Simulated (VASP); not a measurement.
**LiCl: single point with r2SCAN**

LiCl:

```
Li Cl
1.0
     0.00000    2.53237    2.53237
     2.53237    0.00000    2.53237
     2.53237    2.53237    0.00000
Li Cl
1 1
Direct
  0.00000 0.00000 0.00000
  0.50000 0.50000 0.50000
```

```yaml
Program: VASP 6.6.1
Task: single point
Functional: r2SCAN
Potentials_or_basis: VASP PAW PBE potentials, release 64 (Li_sv, Cl)
Cutoff: 830 eV
k_mesh: 8 × 8 × 8
Occupations: gaussian, width 0.02 eV
Spin: no spin polarisation
```

```yaml
Pressure: 0.5 GPa
Band_gap_on_the_k_mesh: 7.55 eV
```

Levels at points of the mesh, in eV from the valence-band top:
```csv
k point,band 1,band 2,band 3,band 4,band 5,band 6,band 7,band 8,band 9,band 10
"(0.00, 0.00, 0.00)",-44.75,-14.12,0.00,0.00,0.00,7.55,12.69,12.69,12.69,15.48
"(0.50, 0.00, 0.00)",-44.75,-13.49,-3.00,-0.29,-0.29,7.58,10.32,10.32,14.64,18.19
"(0.50, 0.50, 0.00)",-44.75,-13.21,-3.11,-1.20,-1.20,8.86,8.87,13.93,15.73,15.73
```

Wall time 86 s on 1 thread of Intel Xeon 8481C, on a shared host, peak memory 0.21 GiB.

Caveat: the PAW data sets were made with another functional, which shifts forces and pressure a little. A k mesh can miss the band edges.
